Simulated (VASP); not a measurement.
# As (Fd-3m) in VASP: further runs, part 2 of 2

VASP 6.6.1. The steps go on from the part before.

### 3 Single point, PBEsol (27.03 Å³/atom)

This run uses another cell than the first one, of 27.03 Å³/atom.

INCAR

```
ALGO = Normal
EDIFF = 1E-6
ENCUT = 500
GGA = PS
GGA_COMPAT = False
ISIF = 2
ISMEAR = -1
LASPH = True
LCHARG = True
LELF = True
LREAL = False
LVHAR = True
LWAVE = False
NBANDS = 12
NELM = 120
PREC = Accurate
SIGMA = 0.08
```

KPOINTS

```
k-points
0
Gamma
  11 11 11
```

POSCAR

```
As
1.0
    0.0000000000      3.0012590729      3.0012590729
    3.0012590729      0.0000000000      3.0012590729
    3.0012590729      3.0012590729      0.0000000000
As
2
Direct
   -0.1250000000     -0.1250000000     -0.1250000000
    0.1250000000      0.1250000000      0.1250000000
```

Potentials or basis: VASP PAW PBE potentials, release 64 (As).

Started as:

```console
$ cat potpaw_PBE.64/As/POTCAR > POTCAR
$ mpirun -np 1 vasp_std > vasp.out
```

OUTCAR:

```text
EDIFF = 1E-6
   ENCUT = 500
   GGA = PS
   ISIF = 2
   ISMEAR = -1
   LASPH = True
   LREAL = False
   NELM = 120
   PREC = Accurate

 ion  position               nearest neighbor table
   1  0.875  0.875  0.875-   2 2.60   2 2.60   2 2.60   2 2.60
   2  0.125  0.125  0.125-   1 2.60   1 2.60   1 2.60   1 2.60

  LATTYP: Found a face centered cubic cell.
 ALAT       =     6.0025181458

  Lattice vectors:

 A1 = (   0.0000000000,   3.0012590729,   3.0012590729)
 A2 = (   3.0012590729,   0.0000000000,   3.0012590729)
 A3 = (   3.0012590729,   3.0012590729,   0.0000000000)

Analysis of symmetry for initial positions (statically):
=====================================================================
 Subroutine PRICEL returns:
 Original cell was already a primitive cell.

 Routine SETGRP: Setting up the symmetry group for a
 face centered cubic supercell.

 Subroutine GETGRP returns: Found 48 space group operations
 (whereof 12 operations were pure point group operations)
 out of a pool of 48 trial point group operations.

The static configuration has the point symmetry D_3d.
 The point group associated with its full space group is O_h .

Analysis of symmetry for dynamics (positions and initial velocities):
=====================================================================
 Subroutine PRICEL returns:
 Original cell was already a primitive cell.

 Routine SETGRP: Setting up the symmetry group for a
 face centered cubic supercell.

 Subroutine GETGRP returns: Found 48 space group operations
 (whereof 12 operations were pure point group operations)
 out of a pool of 48 trial point group operations.

The dynamic configuration has the point symmetry D_3d.
 The point group associated with its full space group is O_h .

 Subroutine INISYM returns: Found 48 space group operations
 (whereof 12 operations are pure point group operations),
 and found     1 'primitive' translations

----------------------------------------------------------------------------------------

                                     Primitive cell

  volume of cell :      54.0680

  direct lattice vectors                    reciprocal lattice vectors
     0.000000000  3.001259073  3.001259073    -0.166596748  0.166596748  0.166596748
     3.001259073  0.000000000  3.001259073     0.166596748 -0.166596748  0.166596748
     3.001259073  3.001259073  0.000000000     0.166596748  0.166596748 -0.166596748

  length of vectors
     4.244421285  4.244421285  4.244421285     0.288554031  0.288554031  0.288554031

  position of ions in fractional coordinates (direct lattice)
     0.875000000  0.875000000  0.875000000
     0.125000000  0.125000000  0.125000000

  ion indices of the primitive-cell ions
   primitive index   ion index
                 1           1
                 2           2

----------------------------------------------------------------------------------------

 KPOINTS: k-points

Automatic generation of k-mesh.
 Grid dimensions read from file:
 generate k-points for:   11   11   11

 Generating k-lattice:

  Cartesian coordinates                     Fractional coordinates (reciprocal lattice)
    -0.015145159  0.015145159  0.015145159     0.090909091  0.000000000  0.000000000
     0.015145159 -0.015145159  0.015145159     0.000000000  0.090909091  0.000000000
     0.015145159  0.015145159 -0.015145159     0.000000000  0.000000000  0.090909091
[... 40 lines left out ...]
   number of dos      NEDOS =    301   number of ions     NIONS =      2
   total plane-waves  NPLWV =  32768
   dimension x,y,z NGX =    32 NGY =   32 NGZ =   32
   dimension x,y,z NGXF=    64 NGYF=   64 NGZF=   64
   ions per type =               2
   NGX,Y,Z   is equivalent  to a cutoff of  12.53, 12.53, 12.53 a.u.
   NGXF,Y,Z  is equivalent  to a cutoff of  25.07, 25.07, 25.07 a.u.
 SYSTEM =  unknown system
   PREC   = accura    normal or accurate (medium, high low for compatibility)
   ISTART =      0    job   : 0-new  1-cont  2-samecut
   ICHARG =      2    charge: 1-file 2-atom 10-const
   ISPIN  =      1    spin polarized calculation?
   LNONCOLLINEAR =      F non collinear calculations
   LSORBIT =      F    spin-orbit coupling
   LASPH  =      T    aspherical Exc in radial PAW
   ENCUT  =  500.0 eV  36.75 Ry    6.06 a.u.   7.74  7.74  7.74*2*pi/ulx,y,z
   NELM   =    120;   NELMIN=  2; NELMDL= -5     # of ELM steps
   EDIFF  = 0.1E-05   stopping-criterion for ELM
   LREAL  =      F    real-space projection
   EDIFFG = 0.1E-04   stopping-criterion for IOM
   NSW    =      0    number of steps for IOM
   IBRION =     -1    ionic relax: 0-MD 1-quasi-New 2-CG
   NFREE  =      0    steps in history (QN), initial steepest desc. (CG)
   ISIF   =      2    stress and relaxation
   ISYM   =      2    0-nonsym 1-usesym 2-fastsym
   POTIM  = 0.5000    time-step for ionic-motion
   TEBEG  =    0.0;   TEEND  =   0.0 temperature during run
   PSTRESS=    0.0 pullay stress
   NELECT =      10.0000    total number of electrons
   NUPDOWN=      -1.0000    fix difference up-down
   EMIN   =  10.00;   EMAX   =-10.00  energy-range for DOS
   EFERMI =   0.00;   METHOD = LEGACY
   ISMEAR =    -1;   SIGMA  =   0.08  broadening in eV -4-tet -1-fermi 0-gaus
   EFERMI_NEDOS =   21; number of points for ismear=-14 and -15
   IALGO  =     38    algorithm
   IMIX   =      4    mixing-type and parameters
     AMIX     =   0.40;   BMIX     =  1.00
     AMIX_MAG =   1.60;   BMIX_MAG =  1.00
  volume/ion in A,a.u.               =      27.03       182.43
  Fermi-wavevector in a.u.,A,eV,Ry     =   0.932742  1.762626 11.837162  0.870007
  Thomas-Fermi vector in A             =   2.059371
   LORBIT       =      0    0 simple, 1 ext, 2 COOP (PROOUT), +10 PAW based schemes
   GGA     = PS    functional components
   LHFCALC =     F    Hartree Fock is set to
   AEXX    =    0.0000 exact exchange contribution
   IVDW    =     0    specifies the selected vdW correction
   LEPSILON=     F    determine dielectric tensor
   LRPA    =     F    only Hartree local field effects (RPA)
 non-spin polarized calculation
  energy-cutoff  :      500.00
  volume of cell :       54.07
 maximum number of plane-waves:      1391
   NGX = 15   NGY = 15   NGZ = 15

 number of electron      10.0000002 magnetization

 Free energy of the ion-electron system (eV)
  ---------------------------------------------------
  ext. energy  EPLUGINS =         0.00000000
  ---------------------------------------------------
  free energy    TOTEN  =        -9.46322747 eV

  energy without entropy =       -9.44345943  energy(sigma->0) =       -9.45334345

 E-fermi :   3.1767     XC(G=0):  -8.9792

 val. band max:        3.1629804685   @ k =   0.2727   0.1818   0.0000
 cond. band min:       3.1817363324   @ k =   0.3636   0.2727   0.0909
 fundamental gap:      0.0187558639
 Fermi energy:         3.1766970909

 k-point     1 :       0.0000    0.0000    0.0000
  band No.  band energies     occupation
      1     -10.7827      2.00000
      2      -2.4785      2.00000
      3       1.0607      2.00000
      4       1.0607      2.00000
      5       1.0607      2.00000
      6       3.8557      0.00041
      7       3.8557      0.00041
      8       3.8557      0.00041
      9       7.9747      0.00000
     10      11.1503      0.00000
     11      11.1503      0.00000
     12      12.9052      0.00000
[... 331 lines left out ...]
 k-point    24 :      -0.1818    0.1818    0.0000
  band No.  band energies     occupation
      1     -10.0113      2.00000
      2      -4.9626      2.00000
      3      -0.7711      2.00000
      4       0.4832      2.00000
      5       1.9999      2.00000
      6       4.7263      0.00000
      7       4.7924      0.00000
      8       5.8976      0.00000
      9       9.5529      0.00000
     10      10.4832      0.00000
     11      10.8297      0.00000
     12      13.6776      0.00000

 [... further k-points ...]

------------------------ aborting loop because EDIFF is reached ----------------------------------------

  FORCE on cell =-STRESS in cart. coord.  units (eV):
  Direction    XX          YY          ZZ          XY          YZ          ZX
  --------------------------------------------------------------------------------------
  -------------------------------------------------------------------------------------
  Total        0.0826675      0.0826675      0.0826675      0.0000000      0.0000000     -0.0000000
  in kB        2.4496537      2.4496537      2.4496537      0.0000000      0.0000000     -0.0000000
  external PRESSURE =       2.4496537 kB  Pullay stress =       0.0000000 kB

 VOLUME and BASIS-vectors are now :
 -----------------------------------------------------------------------------
  energy-cutoff  :      500.00
  volume of cell :       54.07
      direct lattice vectors                 reciprocal lattice vectors
     0.000000000  3.001259073  3.001259073    -0.166596748  0.166596748  0.166596748
     3.001259073  0.000000000  3.001259073     0.166596748 -0.166596748  0.166596748
     3.001259073  3.001259073  0.000000000     0.166596748  0.166596748 -0.166596748

 POSITION                                       TOTAL-FORCE (eV/Angst)
 -----------------------------------------------------------------------------------
      5.25220      5.25220      5.25220        -0.000000     -0.000000      0.000000
      0.75031      0.75031      0.75031         0.000000      0.000000      0.000000
 -----------------------------------------------------------------------------------
    total drift:                                0.000000      0.000000     -0.000000

  FREE ENERGIE OF THE ION-ELECTRON SYSTEM (eV)
  ---------------------------------------------------
  free  energy   TOTEN  =        -9.4632274675 eV

  energy  without entropy=       -9.4434594266  energy(sigma->0) =       -9.45334345
```

OSZICAR:

```text
N       E                     dE             d eps       ncg     rms          rms(c)
DAV:   1     0.253538278704E+02    0.25354E+02   -0.37261E+03  1344   0.643E+02
DAV:   2    -0.781536299174E+01   -0.33169E+02   -0.31920E+02  1812   0.103E+02
DAV:   3    -0.949267211033E+01   -0.16773E+01   -0.16658E+01  1684   0.231E+01
DAV:   4    -0.950372012310E+01   -0.11048E-01   -0.11047E-01  1472   0.216E+00
DAV:   5    -0.950376678742E+01   -0.46664E-04   -0.46664E-04  1664   0.151E-01    0.362E+00
DAV:   6    -0.947707848035E+01    0.26688E-01   -0.94077E-03  1468   0.492E-01    0.215E+00
DAV:   7    -0.946322627897E+01    0.13852E-01   -0.19133E-02  1480   0.719E-01    0.624E-02
DAV:   8    -0.946322271646E+01    0.35625E-05   -0.62383E-04  1432   0.134E-01    0.186E-02
DAV:   9    -0.946322633313E+01   -0.36167E-05   -0.92388E-06  1660   0.201E-02    0.919E-03
DAV:  10    -0.946322751085E+01   -0.11777E-05   -0.20529E-06  1448   0.744E-03    0.241E-03
DAV:  11    -0.946322746745E+01    0.43395E-07   -0.17113E-07   764   0.209E-03
   1 F= -.94632275E+01 E0= -.94533434E+01  d E =-.197680E-01
```

It took 17 s on 1 thread of Intel Xeon 8481C, shared host; peak memory 0.18 GiB.

Results:

- Free energy: -9.4632 eV
- Pressure: 0.2 GPa
- Band gap on the k mesh: zero (bands 5 and 6 overlap by 1.21 eV)

Caveat: the PAW data sets were made with another functional, which shifts forces and pressure a little.

### 4 Single point, PBEsol, collinear spin

This run uses another cell than the first one, of 27.03 Å³/atom.

INCAR

```
ALGO = Normal
EDIFF = 1E-6
ENCUT = 500
GGA = PS
GGA_COMPAT = F
ISIF = 2
ISMEAR = -1
ISPIN = 2
LASPH = T
LCHARG = T
LELF = T
LORBIT = 11
LREAL = F
LVHAR = T
LWAVE = F
MAGMOM = 1 -1
NBANDS = 16
NELM = 200
PREC = Accurate
SIGMA = 0.08
```

KPOINTS is that of step 3.

POSCAR is that of step 3.

Started as:

```console
$ cat potpaw_PBE.64/As/POTCAR > POTCAR
$ mpirun -np 1 vasp_std > vasp.out
```

It took 66 s on 1 thread of Intel Xeon (Emerald Rapids), shared host; peak memory 0.23 GiB.

Results (log left out):

```yaml
Free_energy: -9.4632 eV
Pressure: 0.2 GPa
Band_gap_on_the_k_mesh: zero (filled and empty bands overlap)
Net_moment: 0.00 μB per cell
Valence_electrons_inside_the_program's_atomic_spheres: As 2.68
```

Levels at points of the mesh, in eV from the Fermi level:
Spin up:
| k point | band 3 | band 4 | band 5 | band 6 | band 7 | band 8 |
| --- | --- | --- | --- | --- | --- | --- |
| (0.00, 0.00, 0.00) | -2.12 | -2.12 | -2.12 | 0.68 | 0.68 | 0.68 |
Spin down:
```csv
k point,band 1,band 2,band 3,band 4,band 5,band 6,band 7,band 8,band 9,band 10
"(0.00, 0.00, 0.00)",-13.96,-5.66,-2.12,-2.12,-2.12,0.68,0.68,0.68,4.80,7.97
```

Caveat: the PAW data sets were made with another functional, which shifts forces and pressure a little.

### 5 Overview

| level | spin | cell | cutoff (eV) | smearing | gap on the mesh (eV) | pressure (GPa) |
| --- | --- | --- | --- | --- | --- | --- |
| r2SCAN | off | a = 3.253 Å, angles 60.0°, 2 atoms | 550 | methfessel-paxton 0.1 eV | none | 211.5 |
| PBEsol | off | a = 4.244 Å, angles 60.0°, 2 atoms | 500 | fermi-dirac 0.08 eV | none | 0.2 |
| PBEsol | collinear | a = 4.244 Å, angles 60.0°, 2 atoms | 500 | fermi-dirac 0.08 eV | none | 0.2 |

Alike in all rows: task single point; potentials or basis VASP PAW PBE potentials, release 64 (As); k mesh 11 × 11 × 11.

Caveats: the PAW data sets were made with another functional, which shifts forces and pressure a little; the cell stands under pressure (at least some runs).

Absolute energies hang on the potentials; compare differences alone.

The gap in the log of VASP goes by the Fermi energy; the results here count the filled bands.